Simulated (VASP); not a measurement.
# Ra2HN (R-3m) in VASP: notebook

Runs on Ra2HN. Level: PBEsol. Tasks: single point.

Everything below comes from runs of VASP 6.6.1. Logs are shortened: lines on timing, memory, paths and dates and some standing lists are left out, and cuts for length are marked.

## 1. The cell of the first run

The structure is trigonal, space group R-3m (No. 166). The conventional cell has a = 4.478 Å, b = 4.478 Å, c = 22.791 Å, α = 90.00°, β = 90.00°, γ = 120.00°. Within 4.3 Å of Ra (site symmetry 3m) lie 3 N at 3.08 Å and 3 H at 3.35 Å and 3 Ra at 4.23 Å. Within 4.6 Å of H (site symmetry -3m) lie 6 Ra at 3.35 Å and 6 H at 4.48 Å and 6 N at 4.59 Å. Within 4.1 Å of N (site symmetry -3m) lie 6 Ra at 3.08 Å.

## 2. Single point, PBEsol

File INCAR:

```
SYSTEM = Ra2HN
PREC = Accurate ; ENCUT = 520
EDIFF = 1E-6 ; ISMEAR = 0
SIGMA = 0.05 ; LREAL = .False.
LASPH = .True. ; NELM = 100
ALGO = Normal ; ISIF = 2
LWAVE = .False. ; LCHARG = .False.
GGA = PS ; NBANDS = 21
```

File KPOINTS:

```
Automatic mesh
0
Gamma
  6 6 6
  0 0 0
```

File POSCAR:

```
Ra2HN
1.0
    2.2387514511      1.2925437530      7.5970731873
   -2.2387514511      1.2925437530      7.5970731873
    0.0000000000     -2.5850875058      7.5970731873
Ra H N
2 1 1
Direct
    0.2400400000      0.2400400000      0.2400400000
    0.7599600000      0.7599600000      0.7599600000
    0.0000000000      0.0000000000      0.0000000000
    0.5000000000      0.5000000000      0.5000000000
```

Potentials or basis: VASP PAW PBE potentials, release 64 (Ra_sv, H, N).

The run is started by

```bash
$ cat potpaw_PBE.64/Ra_sv/POTCAR potpaw_PBE.64/H/POTCAR potpaw_PBE.64/N/POTCAR > POTCAR
$ mpirun -np 1 vasp_std > vasp.out
```

OUTCAR:

```text
SYSTEM = Ra2HN
   PREC = Accurate
   ENCUT = 520
   EDIFF = 1E-6
   ISMEAR = 0
   LREAL = .False.
   LASPH = .True.
   NELM = 100
   ISIF = 2
   GGA = PS

 ion  position               nearest neighbor table
   1  0.240  0.240  0.240-
   2  0.760  0.760  0.760-
   3  0.000  0.000  0.000-
   4  0.500  0.500  0.500-

  LATTYP: Found a trigonal (rhomboedric) cell.
 ALAT       =     8.0248488102
 COS(alpha) =     0.8443432213

  Lattice vectors:

 A1 = (   2.2387514511,   1.2925437530,   7.5970731873)
 A2 = (  -2.2387514511,   1.2925437530,   7.5970731873)
 A3 = (   0.0000000000,  -2.5850875058,   7.5970731873)

Analysis of symmetry for initial positions (statically):
=====================================================================
 Subroutine PRICEL returns:
 Original cell was already a primitive cell.

 Routine SETGRP: Setting up the symmetry group for a
 trigonal (rhombohedral) supercell.

 Subroutine GETGRP returns: Found 12 space group operations
 (whereof 12 operations were pure point group operations)
 out of a pool of 12 trial point group operations.

The static configuration has the point symmetry D_3d.

Analysis of symmetry for dynamics (positions and initial velocities):
=====================================================================
 Subroutine PRICEL returns:
 Original cell was already a primitive cell.

 Routine SETGRP: Setting up the symmetry group for a
 trigonal (rhombohedral) supercell.

 Subroutine GETGRP returns: Found 12 space group operations
 (whereof 12 operations were pure point group operations)
 out of a pool of 12 trial point group operations.

The dynamic configuration has the point symmetry D_3d.

 Subroutine INISYM returns: Found 12 space group operations
 (whereof 12 operations are pure point group operations),
 and found     1 'primitive' translations

----------------------------------------------------------------------------------------

                                     Primitive cell

  volume of cell :     131.9012

  direct lattice vectors                    reciprocal lattice vectors
     2.238751451  1.292543753  7.597073187     0.223338772  0.128944700  0.043876546
    -2.238751451  1.292543753  7.597073187    -0.223338772  0.128944700  0.043876546
     0.000000000 -2.585087506  7.597073187     0.000000000 -0.257889400  0.043876546

  length of vectors
     8.024848810  8.024848810  8.024848810     0.261595287  0.261595287  0.261595287

  position of ions in fractional coordinates (direct lattice)
     0.240040000  0.240040000  0.240040000
     0.759960000  0.759960000  0.759960000
     0.000000000  0.000000000  0.000000000
     0.500000000  0.500000000  0.500000000

  ion indices of the primitive-cell ions
   primitive index   ion index
                 1           1
                 2           2
                 3           3
                 4           4

----------------------------------------------------------------------------------------

 KPOINTS: Automatic mesh

Automatic generation of k-mesh.
 Grid dimensions read from file:
 generate k-points for:    6    6    6

 Generating k-lattice:

  Cartesian coordinates                     Fractional coordinates (reciprocal lattice)
     0.037223129  0.021490783  0.007312758     0.166666667  0.000000000 -0.000000000
    -0.037223129  0.021490783  0.007312758     0.000000000  0.166666667 -0.000000000
     0.000000000 -0.042981567  0.007312758    -0.000000000 -0.000000000  0.166666667

  Length of vectors
     0.043599214  0.043599214  0.043599214

  Shift w.r.t. Gamma in fractional coordinates (k-lattice)
     0.000000000  0.000000000  0.000000000

 Subroutine IBZKPT returns following result:
 ===========================================

 Found     32 irreducible k-points:

 Following reciprocal coordinates:
            Coordinates               Weight
  0.000000  0.000000  0.000000      1.000000
  0.166667  0.000000 -0.000000      6.000000
  0.333333  0.000000  0.000000      6.000000
  0.500000  0.000000  0.000000      3.000000
  0.166667  0.166667 -0.000000      6.000000
  0.333333  0.166667  0.000000     12.000000
[... 16 lines left out ...]
  0.500000  0.500000  0.166667      6.000000
 -0.333333  0.500000  0.166667     12.000000
 [... further k-points ...]
   k-points           NKPTS =     32   k-points in BZ     NKDIM =     32   number of bands    NBANDS=     21
   number of dos      NEDOS =    301   number of ions     NIONS =      4
   total plane-waves  NPLWV = 216000
   dimension x,y,z NGX =    60 NGY =   60 NGZ =   60
   dimension x,y,z NGXF=   120 NGYF=  120 NGZF=  120
   ions per type =               2   1   1
   NGX,Y,Z   is equivalent  to a cutoff of  12.43, 12.43, 12.43 a.u.
   NGXF,Y,Z  is equivalent  to a cutoff of  24.86, 24.86, 24.86 a.u.
 SYSTEM =  Ra2HN
   PREC   = accura    normal or accurate (medium, high low for compatibility)
   ISTART =      0    job   : 0-new  1-cont  2-samecut
   ICHARG =      2    charge: 1-file 2-atom 10-const
   ISPIN  =      1    spin polarized calculation?
   LNONCOLLINEAR =      F non collinear calculations
   LSORBIT =      F    spin-orbit coupling
   LASPH  =      T    aspherical Exc in radial PAW
   ENCUT  =  520.0 eV  38.22 Ry    6.18 a.u.  14.92 14.92 14.92*2*pi/ulx,y,z
   NELM   =    100;   NELMIN=  2; NELMDL= -5     # of ELM steps
   EDIFF  = 0.1E-05   stopping-criterion for ELM
   LREAL  =      F    real-space projection
   EDIFFG = 0.1E-04   stopping-criterion for IOM
   NSW    =      0    number of steps for IOM
   IBRION =     -1    ionic relax: 0-MD 1-quasi-New 2-CG
   NFREE  =      0    steps in history (QN), initial steepest desc. (CG)
   ISIF   =      2    stress and relaxation
   ISYM   =      2    0-nonsym 1-usesym 2-fastsym
   POTIM  = 0.5000    time-step for ionic-motion
   TEBEG  =    0.0;   TEEND  =   0.0 temperature during run
   PSTRESS=    0.0 pullay stress
   NELECT =      26.0000    total number of electrons
   NUPDOWN=      -1.0000    fix difference up-down
   EMIN   =  10.00;   EMAX   =-10.00  energy-range for DOS
   EFERMI =   0.00;   METHOD = LEGACY
   ISMEAR =     0;   SIGMA  =   0.05  broadening in eV -4-tet -1-fermi 0-gaus
   EFERMI_NEDOS =   21; number of points for ismear=-14 and -15
   IALGO  =     38    algorithm
   IMIX   =      4    mixing-type and parameters
     AMIX     =   0.40;   BMIX     =  1.00
     AMIX_MAG =   1.60;   BMIX_MAG =  1.00
  volume/ion in A,a.u.               =      32.98       222.53
  Fermi-wavevector in a.u.,A,eV,Ry     =   0.952759  1.800453 12.350684  0.907750
  Thomas-Fermi vector in A             =   2.081351
   LORBIT       =      0    0 simple, 1 ext, 2 COOP (PROOUT), +10 PAW based schemes
   GGA     = PS    functional components
   LHFCALC =     F    Hartree Fock is set to
   AEXX    =    0.0000 exact exchange contribution
   IVDW    =     0    specifies the selected vdW correction
   LEPSILON=     F    determine dielectric tensor
   LRPA    =     F    only Hartree local field effects (RPA)
 non-spin polarized calculation
 Gauss-broadening in eV      SIGMA  =   0.05
  energy-cutoff  :      520.00
  volume of cell :      131.90
 maximum number of plane-waves:      3582
   NGX = 29   NGY = 29   NGZ = 29

 number of electron      26.0000000 magnetization

 Free energy of the ion-electron system (eV)
  ---------------------------------------------------
  ext. energy  EPLUGINS =         0.00000000
  ---------------------------------------------------
  free energy    TOTEN  =       -15.79892823 eV

  energy without entropy =      -15.79892822  energy(sigma->0) =      -15.79892823

 E-fermi :   2.4984     XC(G=0):  -8.2439

 val. band max:        2.1736724624   @ k =   0.5000   0.0000   0.0000
 cond. band min:       2.6993453023   @ k =   0.5000   0.5000   0.5000
 fundamental gap:      0.5256728399
 Fermi energy:         2.4983550270

 k-point     1 :       0.0000    0.0000    0.0000
  band No.  band energies     occupation
      1     -27.3278      2.00000
      2     -27.2847      2.00000
      3      -9.9814      2.00000
      4      -8.8010      2.00000
      5      -8.8010      2.00000
      6      -8.7574      2.00000
[... 13 lines left out ...]
     20       6.6265      0.00000
     21       7.1162      0.00000

 k-point     2 :       0.1667    0.0000   -0.0000
  band No.  band energies     occupation
      1     -27.3186      2.00000
      2     -27.2810      2.00000
      3      -9.9299      2.00000
      4      -9.0121      2.00000
      5      -8.9261      2.00000
      6      -8.8473      2.00000
[... 13 lines left out ...]
     20       6.9182      0.00000
     21       7.4285      0.00000

 k-point     3 :       0.3333    0.0000    0.0000
  band No.  band energies     occupation
      1     -27.2986      2.00000
      2     -27.2751      2.00000
      3      -9.9223      2.00000
      4      -9.2835      2.00000
      5      -9.1199      2.00000
      6      -8.9333      2.00000
[... 13 lines left out ...]
     20       6.9747      0.00000
     21       7.7450      0.00000

 k-point     4 :       0.5000    0.0000    0.0000
  band No.  band energies     occupation
      1     -27.2858      2.00000
      2     -27.2750      2.00000
      3      -9.9890      2.00000
      4      -9.3871      2.00000
      5      -9.0559      2.00000
      6      -8.9740      2.00000
[... 13 lines left out ...]
     20       7.9041      0.00000
     21       8.2379      0.00000

 k-point     5 :       0.1667    0.1667   -0.0000
  band No.  band energies     occupation
      1     -27.3184      2.00000
      2     -27.2813      2.00000
      3      -9.9252      2.00000
      4      -9.0447      2.00000
      5      -8.9012      2.00000
      6      -8.8557      2.00000
[... 13 lines left out ...]
     20       6.5887      0.00000
     21       7.6050      0.00000

 k-point     6 :       0.3333    0.1667    0.0000
  band No.  band energies     occupation
      1     -27.3036      2.00000
      2     -27.2765      2.00000
      3      -9.8972      2.00000
      4      -9.2059      2.00000
      5      -9.1243      2.00000
      6      -8.9051      2.00000
[... 13 lines left out ...]
     20       7.0634      0.00000
     21       7.2837      0.00000

 k-point     7 :       0.5000    0.1667   -0.0000
  band No.  band energies     occupation
      1     -27.2863      2.00000
      2     -27.2744      2.00000
      3      -9.9378      2.00000
      4      -9.3347      2.00000
      5      -9.1547      2.00000
      6      -9.0272      2.00000
[... 13 lines left out ...]
     20       7.6755      0.00000
     21       7.8062      0.00000
[... 291 lines left out ...]
      1     -27.3021      2.00000
      2     -27.2781      2.00000
      3      -9.9007      2.00000
      4      -9.2330      2.00000
      5      -9.0773      2.00000
      6      -8.8842      2.00000
[... 13 lines left out ...]
     20       7.1625      0.00000
     21       7.6679      0.00000

 k-point    21 :      -0.3333    0.3333    0.1667
  band No.  band energies     occupation
      1     -27.2858      2.00000
      2     -27.2749      2.00000
      3      -9.9530      2.00000
      4      -9.3627      2.00000
      5      -9.1325      2.00000
      6      -9.0004      2.00000
[... 13 lines left out ...]
     20       7.5828      0.00000
     21       7.9411      0.00000

 k-point    22 :      -0.1667    0.3333    0.1667
  band No.  band energies     occupation
      1     -27.2874      2.00000
      2     -27.2733      2.00000
      3      -9.9442      2.00000
      4      -9.3549      2.00000
      5      -9.1478      2.00000
      6      -9.0342      2.00000
[... 13 lines left out ...]
     20       7.4447      0.00000
     21       7.9737      0.00000

 k-point    23 :       0.5000    0.5000    0.1667
  band No.  band energies     occupation
      1     -27.2971      2.00000
      2     -27.2766      2.00000
      3      -9.9474      2.00000
      4      -9.3491      2.00000
      5      -8.9966      2.00000
      6      -8.9547      2.00000
[... 13 lines left out ...]
     20       7.4199      0.00000
     21       7.6810      0.00000

 k-point    24 :      -0.3333    0.5000    0.1667
  band No.  band energies     occupation
      1     -27.2862      2.00000
      2     -27.2745      2.00000
      3      -9.9634      2.00000
      4      -9.3810      2.00000
      5      -9.1331      2.00000
      6      -8.9814      2.00000
[... 13 lines left out ...]
     20       7.9386      0.00000
     21       8.1543      0.00000

 [... further k-points ...]
[... 5 lines left out ...]
  --------------------------------------------------------------------------------------
  -------------------------------------------------------------------------------------
  Total       -5.4666453     -5.4666453     -5.4286743      0.0000000     -0.0000000      0.0000000
  in kB      -66.4022477    -66.4022477    -65.9410221      0.0000000     -0.0000000      0.0000000
  external PRESSURE =     -66.2485058 kB  Pullay stress =       0.0000000 kB

 VOLUME and BASIS-vectors are now :
 -----------------------------------------------------------------------------
  energy-cutoff  :      520.00
  volume of cell :      131.90
      direct lattice vectors                 reciprocal lattice vectors
     2.238751451  1.292543753  7.597073187     0.223338772  0.128944700  0.043876546
    -2.238751451  1.292543753  7.597073187    -0.223338772  0.128944700  0.043876546
     0.000000000 -2.585087506  7.597073187     0.000000000 -0.257889400  0.043876546

 POSITION                                       TOTAL-FORCE (eV/Angst)
 -----------------------------------------------------------------------------------
      0.00000      0.00000      5.47080         0.000000     -0.000000     -0.901825
      0.00000      0.00000     17.32042         0.000000      0.000000      0.901825
      0.00000      0.00000      0.00000        -0.000000     -0.000000     -0.000000
      0.00000      0.00000     11.39561         0.000000      0.000000     -0.000000
 -----------------------------------------------------------------------------------
    total drift:                               -0.000000     -0.000000     -0.000000

  FREE ENERGIE OF THE ION-ELECTRON SYSTEM (eV)
  ---------------------------------------------------
  free  energy   TOTEN  =       -15.7989282250 eV

  energy  without entropy=      -15.7989282250  energy(sigma->0) =      -15.79892823
```

It took 2.6 min on 1 thread of Intel Xeon 6975P-C (Granite Rapids), shared host; peak memory 0.55 GiB.

Results:

- Free energy: -15.7989 eV
- Pressure: -6.6 GPa
- Largest force: 0.902 eV/Å
- Band gap on the k mesh: 0.53 eV (least direct gap 0.81 eV)

Forces on the atoms (eV/Å):
```
Ra   0.000  0.000 -0.902
Ra   0.000  0.000  0.902
H    0.000  0.000  0.000
N    0.000  0.000  0.000
```

Levels at points of the mesh, in eV from the valence-band top:
| k point | band 9 | band 10 | band 11 | band 12 | band 13 | band 14 | band 15 | band 16 | band 17 | band 18 |
| --- | --- | --- | --- | --- | --- | --- | --- | --- | --- | --- |
| (0.00, 0.00, 0.00) | -9.99 | -2.96 | -1.36 | -0.30 | -0.30 | 2.22 | 2.44 | 3.37 | 3.47 | 3.47 |
| (0.50, 0.00, 0.00) | -9.85 | -2.30 | -0.76 | -0.11 | 0.00 | 1.15 | 2.17 | 2.79 | 3.58 | 4.17 |
| (0.50, 0.50, 0.00) | -9.89 | -2.23 | -1.19 | -0.16 | -0.09 | 1.27 | 1.97 | 3.29 | 4.14 | 4.73 |
| (0.50, 0.50, 0.50) | -9.88 | -2.97 | -0.72 | -0.28 | -0.28 | 0.53 | 2.95 | 3.56 | 3.56 | 3.58 |

Caveat: the cell stands under tension; the PAW data sets were made with another functional, which shifts forces and pressure a little; spin-orbit coupling is left out, which moves the levels of the heavy elements. A k mesh can miss the band edges.

## 3. Single point, PBEsol

This run uses another cell than the first one, of 25.12 Å³/atom.

File INCAR:

```
PREC = Accurate ; ENCUT = 520
EDIFF = 1E-6 ; ISMEAR = 0
SIGMA = 0.05 ; LREAL = F
LASPH = T ; NELM = 100
ALGO = Normal ; ISIF = 2
LWAVE = F ; LCHARG = T
GGA = PS ; LELF = T
LVHAR = T ; NBANDS = 21
```

File KPOINTS:

```
Automatic mesh
0
Gamma
  10 10 10
```

File POSCAR:

```
Ra2HN
1.0
    2.0318996823      1.1731178285      7.0246195100
   -2.0318996823      1.1731178285      7.0246195100
    0.0000000000     -2.3462356571      7.0246195100
Ra H N
2 1 1
Direct
    0.2405134759      0.2405134759      0.2405134759
    0.7594865241      0.7594865241      0.7594865241
    0.0000000000      0.0000000000      0.0000000000
    0.5000000000      0.5000000000      0.5000000000
```

Potentials or basis: VASP PAW PBE potentials, release 64 (Ra_sv, H, N).

The run is started by

```bash
$ cat potpaw_PBE.64/Ra_sv/POTCAR potpaw_PBE.64/H/POTCAR potpaw_PBE.64/N/POTCAR > POTCAR
$ mpirun -np 1 vasp_std > vasp.out
```

Wall time 7.2 min (1 thread of Intel Xeon 6975P-C (Granite Rapids), shared host); peak memory 0.63 GiB.

Results (log left out):

```
Free energy            : -16.5968 eV
Pressure               : 0.0 GPa
Largest force          : 0.003 eV/Å
Band gap on the k mesh : 0.78 eV (least direct gap 1.09 eV)
```

Forces in eV/Å, atoms in the order of the input:
```
Ra   0.000  0.000  0.003
Ra   0.000  0.000 -0.003
H    0.000  0.000  0.000
N    0.000  0.000  0.000
```

Stress tensor (GPa, compression positive):
```
 0.09  0.00  0.00
 0.00  0.09  0.00
 0.00  0.00 -0.08
```

Levels at points of the mesh, in eV from the valence-band top:
```tsv
k point	band 10	band 11	band 12	band 13	band 14	band 15	band 16	band 17
(0.00, 0.00, 0.00)	-3.11	-2.01	-0.90	-0.90	2.57	2.85	3.72	3.72
(0.50, 0.00, 0.00)	-2.71	-1.02	-0.49	0.00	1.09	2.47	2.73	4.08
(0.50, 0.50, 0.00)	-2.42	-1.69	-0.59	-0.49	0.82	2.39	3.99	4.83
(0.50, 0.50, 0.50)	-3.23	-1.16	-0.88	-0.88	0.78	2.95	3.79	3.79
```

Caveat: the PAW data sets were made with another functional, which shifts forces and pressure a little; spin-orbit coupling is left out, which moves the levels of the heavy elements. A k mesh can miss the band edges.
